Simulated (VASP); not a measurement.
# AlIn15P15 (a cell with a defect) in VASP: further runs

Runs on AlIn15P15 (a cell with a defect). Level: PBE. Tasks: single point.

Program: VASP 6.6.1. These are calculated values, not measurements. Logs are shortened: lines on timing, memory, paths and dates and some standing lists are left out, and cuts for length are marked.

**1. The cell of the first run**

The cell holds a defect, 31 atoms: a = 10.233 Å, b = 10.233 Å, c = 10.233 Å, α = 109.47°, β = 109.47°, γ = 109.47°.

**2. Single point, PBE, collinear spin**

File INCAR:

```
PREC = Accurate
ENCUT = 400
EDIFF = 1E-6
ISMEAR = -1
SIGMA = 0.01
LREAL = Auto
LASPH = T
NELM = 200
ALGO = Normal
ISIF = 2
LWAVE = F
LCHARG = F
ISPIN = 2
MAGMOM = 0.02 0.01 0.01 0.02 0.02 0.02 0.01 0.01 0.01 0.02 0.02 0.01 0.01 0.01 0.01 0.04 0.02 0.02 0 0.02 0.02 0.02 0.02 0.01 0 0.02 0 0.02 0.01 0.01 0.02
LORBIT = 11
NUPDOWN = 1.0
GGA = PE
NBANDS = 162
GGA_COMPAT = F
```

File KPOINTS:

```
Automatic mesh
0
Gamma
  1 1 1
```

File POSCAR:

```
AlIn15P15
1.0
   -5.9082634700      5.9082634700     -5.9082634700
    5.9082634700      5.9082634700      5.9082634700
    5.9082634700     -5.9082634700     -5.9082634700
In Al P
15 1 15
Direct
   -0.0033964638      0.0023240456      0.0012659041
   -0.0063591536      0.2497888056      0.7245582200
   -0.0059051946      0.4751842999      0.4998385052
   -0.0034517694      0.7514711687      0.2520246028
    0.2444991200     -0.0005477763      0.7475809628
    0.2445035325      0.4977858563      0.2490371615
    0.2525557130      0.7494886609     -0.0007418197
    0.4976921467      0.0017851410      0.4996714780
    0.4977580129      0.2499108021      0.2515552053
    0.4952367879      0.5011069503     -0.0015312793
    0.4953730700      0.7488046590      0.7508429968
    0.7695029348      0.0256389277      0.2755084632
    0.7531432115      0.2501082692      0.0002456613
    0.7457606800      0.4982309591      0.7480183715
    0.7531840942      0.7503471461      0.4998589182
    0.3059752300      0.2501807604      0.4999538831
   -0.0026796123      0.0059325476      0.7477149286
   -0.0025984575      0.4979815176      0.2557313054
   -0.0003217632      0.7500341802     -0.0002264508
    0.2466532314      0.0101013180      0.4996975563
    0.2467388608      0.2500064509      0.2599074875
    0.2411931406      0.4939759158     -0.0083609483
    0.2414635721      0.7421975082      0.7439283228
    0.5037564477      0.0020948420      0.2518837038
    0.4997820936      0.2502380842     -0.0001648052
    0.4866322645      0.4901437780      0.7398612293
    0.4997862295      0.7500270158      0.4998936499
    0.7495248841      0.0023540718      0.0081249700
    0.7513876586      0.2500086311      0.7475045480
    0.7515280470      0.4976398967      0.4998090053
    0.7494736092      0.7582548309      0.2520937457
```

Potentials or basis: VASP PAW PBE potentials, release 64 (In_d, Al, P).

The run is started by

```
cat potpaw_PBE.64/In_d/POTCAR potpaw_PBE.64/Al/POTCAR potpaw_PBE.64/P/POTCAR > POTCAR
mpirun -np 1 vasp_gam > vasp.out
```

OUTCAR:

```text
PREC = Accurate
   ENCUT = 400
   EDIFF = 1E-6
   ISMEAR = -1
   LREAL = Auto
   LASPH = T
   NELM = 200
   ISIF = 2
   ISPIN = 2
   LORBIT = 11
   NUPDOWN = 1.0
   GGA = PE

 ion  position               nearest neighbor table
   1  0.997  0.002  0.001-  28 2.55  21 2.58  19 2.59  17 2.61
   2  0.994  0.250  0.725-  29 2.57  17 2.60  22 2.60  12 3.75   3 3.76
   3  0.994  0.475  0.500-  30 2.57  18 2.60  23 2.60  12 3.76   2 3.76
   4  0.997  0.751  0.252-  31 2.55  20 2.58  19 2.59  18 2.61
   5  0.244  0.999  0.748-  17 2.55  20 2.58  25 2.59  23 2.61
   6  0.245  0.498  0.249-  18 2.55  21 2.58  27 2.59  22 2.61
   7  0.253  0.749  0.999-  22 2.55  23 2.55  24 2.58  19 2.59
   8  0.498  0.002  0.500-  24 2.56  29 2.56  27 2.58  20 2.60  16 3.69
   9  0.498  0.250  0.252-  30 2.56  24 2.56  25 2.58  21 2.60  16 3.69
  10  0.495  0.501  0.998-  22 2.55  26 2.58  25 2.59  31 2.61
  11  0.495  0.749  0.751-  23 2.55  26 2.58  27 2.59  28 2.61
  12  0.770  0.026  0.276-  24 2.57  31 2.60  28 2.60   2 3.75   3 3.76
  13  0.753  0.250  0.000-  28 2.55  18 2.55  29 2.58  25 2.59
  14  0.746  0.498  0.748-  29 2.56  30 2.56  19 2.58  26 2.60  16 3.69
  15  0.753  0.750  0.500-  31 2.55  17 2.55  30 2.58  27 2.59
  16  0.306  0.250  0.500-  26 2.32  20 2.32  21 2.32  14 3.69   8 3.69   9 3.69
  17  0.997  0.006  0.748-  15 2.55   5 2.55   2 2.60   1 2.61
  18  0.997  0.498  0.256-  13 2.55   6 2.55   3 2.60   4 2.61
  19  1.000  0.750  1.000-  14 2.58   4 2.59   1 2.59   7 2.59
  20  0.247  0.010  0.500-  16 2.32   4 2.58   5 2.58   8 2.60
  21  0.247  0.250  0.260-  16 2.32   6 2.58   1 2.58   9 2.60
  22  0.241  0.494  0.992-   7 2.55  10 2.55   2 2.60   6 2.61
  23  0.241  0.742  0.744-   7 2.55  11 2.55   3 2.60   5 2.61
  24  0.504  0.002  0.252-   8 2.56   9 2.56  12 2.57   7 2.58
  25  0.500  0.250  1.000-   9 2.58   5 2.59  10 2.59  13 2.59
  26  0.487  0.490  0.740-  16 2.32  10 2.58  11 2.58  14 2.60
  27  0.500  0.750  0.500-   8 2.58   6 2.59  11 2.59  15 2.59
  28  0.750  0.002  0.008-  13 2.55   1 2.55  12 2.60  11 2.61
  29  0.751  0.250  0.748-   8 2.56  14 2.56   2 2.57  13 2.58
  30  0.752  0.498  0.500-   9 2.56  14 2.56   3 2.57  15 2.58
  31  0.749  0.758  0.252-  15 2.55   4 2.55  12 2.60  10 2.61

  LATTYP: Found a body centered cubic cell.
 ALAT       =    11.8165269400

  Lattice vectors:

 A1 = (  -5.9082634700,   5.9082634700,  -5.9082634700)
 A2 = (   5.9082634700,   5.9082634700,   5.9082634700)
 A3 = (   5.9082634700,  -5.9082634700,  -5.9082634700)

Analysis of symmetry for initial positions (statically):
=====================================================================
 Subroutine PRICEL returns:
 Original cell was already a primitive cell.

 Routine SETGRP: Setting up the symmetry group for a
 body centered cubic supercell.

[... 210 lines left out ...]
  free energy    TOTEN  =      -126.84788940 eV

  energy without entropy =     -126.84788940  energy(sigma->0) =     -126.84788940

 E-fermi :   4.6797     XC(G=0):  -9.0142

 val. band max:        5.4766893421   @ k =   0.0000   0.0000   0.0000
 cond. band min:       5.6796811658   @ k =   0.0000   0.0000   0.0000
 fundamental gap:      0.2029918236
 Fermi energy:         5.7335353704

 spin component 1

 k-point     1 :       0.0000    0.0000    0.0000
  band No.  band energies     occupation
      1      -9.7211      1.00000
      2      -9.7208      1.00000
      3      -9.6823      1.00000
      4      -9.6746      1.00000
      5      -9.6740      1.00000
      6      -9.6689      1.00000
[... 140 lines left out ...]
    147       7.4355      0.00000
    148       7.4690      0.00000
 Fermi energy:         4.6796553290

 spin component 2

 k-point     1 :       0.0000    0.0000    0.0000
  band No.  band energies     occupation
      1      -9.7167      1.00000
      2      -9.7164      1.00000
      3      -9.6788      1.00000
      4      -9.6710      1.00000
      5      -9.6704      1.00000
      6      -9.6645      1.00000
[... 140 lines left out ...]
    147       7.4952      0.00000
    148       7.5047      0.00000
 [bands above 148 left out]

------------------------ aborting loop because EDIFF is reached ----------------------------------------

  FORCE on cell =-STRESS in cart. coord.  units (eV):
  Direction    XX          YY          ZZ          XY          YZ          ZX
  --------------------------------------------------------------------------------------
  -------------------------------------------------------------------------------------
  Total        4.2098212      4.2199795      4.2171477     -2.2162742     -2.2084953      2.2165055
  in kB        8.1758832      8.1956117      8.1901120     -4.3042205     -4.2891132      4.3046698
  external PRESSURE =       8.1872023 kB  Pullay stress =       0.0000000 kB

 VOLUME and BASIS-vectors are now :
 -----------------------------------------------------------------------------
  energy-cutoff  :      400.00
  volume of cell :      824.97
      direct lattice vectors                 reciprocal lattice vectors
    -5.908263470  5.908263470 -5.908263470     0.000000000  0.084627235 -0.084627235
     5.908263470  5.908263470  5.908263470     0.084627235  0.084627235  0.000000000
     5.908263470 -5.908263470 -5.908263470     0.084627235  0.000000000 -0.084627235

 POSITION                                       TOTAL-FORCE (eV/Angst)
 -----------------------------------------------------------------------------------
     -5.86699      5.89445     -5.88194        -0.007249     -0.004222      0.005714
     -0.11399      3.06563     -8.67575         0.007941     -0.000185      0.007625
     -0.11268      5.72771     -6.01904         0.006773     -0.013033      0.007265
      0.04105      8.83873     -2.93701        -0.008601     -0.007598      0.003853
      8.87737      2.93269      0.04356         0.002520     -0.008814     -0.007188
      2.96784      2.91426      0.02508         0.004180      0.006652      0.008278
[... 23 lines left out ...]
      1.45297      4.42741     -4.45304         0.004796      0.004256      0.004221
      1.54132      7.41862     -1.43755        -0.006827     -0.000120      0.002551
 -----------------------------------------------------------------------------------
    total drift:                                0.002988      0.000794      0.006107

  FREE ENERGIE OF THE ION-ELECTRON SYSTEM (eV)
  ---------------------------------------------------
  free  energy   TOTEN  =      -126.8478894031 eV

  energy  without entropy=     -126.8478894031  energy(sigma->0) =     -126.84788940

 total charge

# of ion       s       p       d       tot
------------------------------------------
    1        0.833   0.707   9.893  11.433
    2        0.874   0.612   9.873  11.359
    3        0.874   0.612   9.873  11.359
    4        0.833   0.707   9.893  11.433
    5        0.833   0.707   9.893  11.433
    6        0.833   0.707   9.893  11.433
[... 23 lines left out ...]
   30        1.037   1.479   0.000   2.516
   31        1.042   1.467   0.000   2.509
--------------------------------------------------
tot         28.568  32.960 148.347 209.875

 magnetization (x)

# of ion       s       p       d       tot
------------------------------------------
    1        0.018   0.003   0.001   0.022
    2        0.001   0.012  -0.000   0.013
    3        0.001   0.012  -0.000   0.013
    4        0.018   0.003   0.001   0.022
    5        0.018   0.003   0.001   0.022
    6        0.018   0.003   0.001   0.022
[... 23 lines left out ...]
   30        0.011   0.000   0.000   0.011
   31        0.016   0.004   0.000   0.019
--------------------------------------------------
tot          0.379   0.094   0.007   0.480
```

OSZICAR:

```text
N       E                     dE             d eps       ncg     rms          rms(c)
DAV:   1     0.378092010404E+04    0.37809E+04   -0.10458E+05   648   0.185E+03
DAV:   2     0.713942064598E+03   -0.30670E+04   -0.30049E+04   648   0.560E+02
DAV:   3    -0.362291209510E+02   -0.75017E+03   -0.69929E+03   722   0.249E+02
DAV:   4    -0.128835132147E+03   -0.92606E+02   -0.90422E+02   776   0.859E+01
DAV:   5    -0.133514844218E+03   -0.46797E+01   -0.46314E+01   824   0.175E+01    0.266E+01
DAV:   6    -0.127150382962E+03    0.63645E+01   -0.13902E+01   848   0.182E+01    0.120E+01
DAV:   7    -0.126856228206E+03    0.29415E+00   -0.70673E+00   944   0.667E+00    0.530E+00
DAV:   8    -0.126837171871E+03    0.19056E-01   -0.57259E-01   888   0.350E+00    0.456E+00
DAV:   9    -0.126841978941E+03   -0.48071E-02   -0.14606E-01   896   0.126E+00    0.231E+00
DAV:  10    -0.126843975195E+03   -0.19963E-02   -0.51706E-02   848   0.108E+00    0.832E-01
DAV:  11    -0.126846675615E+03   -0.27004E-02   -0.90507E-03   792   0.470E-01    0.217E-01
DAV:  12    -0.126847488170E+03   -0.81256E-03   -0.17792E-03   952   0.148E-01    0.194E-01
DAV:  13    -0.126847757983E+03   -0.26981E-03   -0.29399E-04   800   0.510E-02    0.780E-02
DAV:  14    -0.126847882180E+03   -0.12420E-03   -0.28105E-04   752   0.480E-02    0.215E-02
DAV:  15    -0.126847886678E+03   -0.44979E-05   -0.23205E-05   728   0.150E-02    0.178E-02
DAV:  16    -0.126847888773E+03   -0.20950E-05   -0.58882E-06   576   0.681E-03    0.743E-03
DAV:  17    -0.126847889403E+03   -0.63062E-06   -0.78042E-07   424   0.423E-03
   1 F= -.12684789E+03 E0= -.12684789E+03  d E =-.237788E-11  mag=     1.0000
```

Run time: 6.1 min. Hardware: 1 thread of Oxide Virtual Turin-like, shared host; peak memory 0.9 GiB.

Results:

```yaml
Free_energy: -126.8479 eV
Pressure: 0.8 GPa
Largest_force: 0.016 eV/Å
Net_moment: 1.00 μB per cell
Site_moments: In +0.02, +0.01 (each value once); Al +0.03; P +0.02, +0.00, +0.01 (each value once) μB
Valence_electrons_inside_the_program's_atomic_spheres: In 11.43, 11.36, 11.45 (each value once); Al 0.77; P 2.51, 2.54, 2.52 (each value once)
```

Forces on the atoms (eV/Å):
```
In  -0.007 -0.004  0.006
In   0.008  0.000  0.008
In   0.007 -0.013  0.007
In  -0.009 -0.008  0.004
In   0.003 -0.009 -0.007
In   0.004  0.007  0.008
In   0.001  0.009 -0.008
In  -0.003  0.005 -0.002
In  -0.002  0.001 -0.006
In   0.009 -0.008 -0.010
In   0.010  0.009  0.009
In   0.008 -0.004  0.007
In  -0.005  0.006  0.001
In  -0.012  0.007 -0.006
In  -0.005 -0.003 -0.005
Al  -0.004 -0.003  0.005
P    0.001 -0.002 -0.005
P    0.001  0.006  0.002
P    0.007  0.001 -0.002
P    0.006  0.008 -0.001
P    0.004  0.000 -0.008
P   -0.001  0.000 -0.004
P   -0.001  0.005 -0.001
P    0.001 -0.003  0.003
P   -0.004  0.004  0.004
P   -0.007 -0.004  0.004
P   -0.004 -0.003 -0.005
P   -0.006 -0.002 -0.002
P    0.003 -0.005 -0.003
P    0.005  0.004  0.004
P   -0.007  0.000  0.003
```

Stress tensor (GPa, compression positive):
```
 0.82 -0.43  0.43
-0.43  0.82 -0.43
 0.43 -0.43  0.82
```

Caveat: the k points lie up to 0.75 Å⁻¹ apart; spin-orbit coupling is left out, which moves the levels of the heavy elements; the total moment is fixed, so each spin has its own Fermi level and the state may be an excited one.

**3. Single point, PBE, collinear spin**

File INCAR:

```
  PREC = Accurate
  ENCUT = 400
  EDIFF = 1E-6
  ISMEAR = -1
  SIGMA = 0.01
  LREAL = Auto
  LASPH = T
  NELM = 200
  ALGO = Normal
  ISIF = 2
  LWAVE = F
  LCHARG = F
  ISPIN = 2
  MAGMOM = 0.02 0.02 0.01 0.01 0.01 0.01 0.01 0.01 0.02 0.02 0.01 0.02 0.01 0.02 0.01 0.04 0.02 0.01 0.02 0.02 0.02 0 0.01 0.02 0.02 0.02 0.01 0 0.02 0 0.02
  LORBIT = 11
  NUPDOWN = 1.0
  GGA = PE
  NBANDS = 162
  GGA_COMPAT = F
```

File KPOINTS:

```
regular mesh
0
Gamma
  1 1 1
```

File POSCAR:

```
AlIn15P15
1.0
   -5.9082634700      5.9082634700     -5.9082634700
    5.9082634700      5.9082634700      5.9082634700
    5.9082634700     -5.9082634700     -5.9082634700
In Al P
15 1 15
Direct
    0.0020171352     -0.0019952350      0.0013866580
   -0.0018966901      0.2454317111      0.7474805652
    0.0014687523      0.4992587244      0.4999605406
    0.0243524639      0.7697092215      0.2744273780
    0.2498463910     -0.0047525098      0.7258131817
    0.2497781990      0.4991625131      0.2520138138
    0.2496185238      0.7537922415      0.0004300646
    0.4721548821     -0.0052523640      0.4999150521
    0.4973373731      0.2452429497      0.2490976736
    0.5006568214      0.4966008126     -0.0014179531
    0.4977543302      0.7471231285      0.7478707755
    0.7506003303     -0.0021095840      0.2524848521
    0.7492262495      0.2533361556     -0.0004972377
    0.7482420838      0.4961165068      0.7508412832
    0.7497998337      0.7539533948      0.4999229246
    0.2492361086      0.3068358406      0.5000181059
    0.0052705280     -0.0015659043      0.7477096298
    0.0017949852      0.5047783030      0.2520396200
    0.0016516470      0.7504825452      0.0076475094
    0.0093098899      0.2479498769      0.4999657010
    0.2497902420      0.2480120813      0.2603423494
    0.2494595159      0.5005246037     -0.0002471730
    0.2497388838      0.7526843885      0.7479246999
    0.4971210870     -0.0018004759      0.2561911824
    0.4940885979      0.2428400409     -0.0076357479
    0.4895124381      0.4877031948      0.7396620850
    0.4974218268      0.7530403939      0.4999387497
    0.7496353907      0.0007197519      0.0002088855
    0.7408353745      0.2419318212      0.7436715081
    0.7494265496      0.5007396458      0.4999575286
    0.7576351883      0.7506831770      0.2522103918
```

Potentials or basis: VASP PAW PBE potentials, release 64 (In_d, Al, P).

The run is started by

```
cat potpaw_PBE.64/In_d/POTCAR potpaw_PBE.64/Al/POTCAR potpaw_PBE.64/P/POTCAR > POTCAR
mpirun -np 1 vasp_gam > vasp.out
```

Wall time 7.5 min (1 thread of Oxide Virtual Turin-like, shared host); peak memory 0.9 GiB.

Results (log left out):

* Free energy: -126.8476 eV
* Pressure: 0.8 GPa
* Largest force: 0.021 eV/Å
* Net moment: 1.00 μB per cell
* Site moments: In +0.02, +0.01 (each value once); Al +0.03; P +0.02, +0.01, +0.00 (each value once) μB
* Valence electrons inside the program's atomic spheres: In 11.43, 11.45, 11.36 (each value once); Al 0.77; P 2.51, 2.52, 2.54 (each value once)

Forces on the atoms (eV/Å):
```
In   0.001 -0.009 -0.002
In   0.000 -0.005 -0.013
In   0.001 -0.003  0.002
In  -0.007 -0.006 -0.002
In  -0.001 -0.005 -0.007
In  -0.006  0.001 -0.003
In   0.011  0.015  0.011
In  -0.010  0.004 -0.009
In   0.001  0.000 -0.006
In  -0.002 -0.009  0.001
In  -0.002  0.000 -0.007
In  -0.014 -0.006  0.000
In   0.010  0.015  0.010
In  -0.005  0.001  0.001
In   0.008  0.007  0.009
Al  -0.005  0.007 -0.005
P    0.001  0.007  0.002
P   -0.002  0.000  0.006
P    0.003  0.001 -0.001
P    0.000  0.009 -0.001
P    0.003 -0.005  0.008
P   -0.008 -0.006 -0.004
P    0.004 -0.002 -0.001
P    0.006 -0.004  0.003
P    0.001  0.000  0.007
P    0.008 -0.008  0.005
P    0.002  0.000  0.003
P   -0.004 -0.003 -0.007
P    0.004 -0.004  0.004
P   -0.003 -0.002 -0.004
P    0.004  0.007  0.000
```

Stress tensor (GPa, compression positive):
```
0.82 0.44 0.42
0.44 0.81 0.44
0.42 0.44 0.82
```

Caveat: the k points lie up to 0.75 Å⁻¹ apart; spin-orbit coupling is left out, which moves the levels of the heavy elements; the total moment is fixed, so each spin has its own Fermi level and the state may be an excited one.
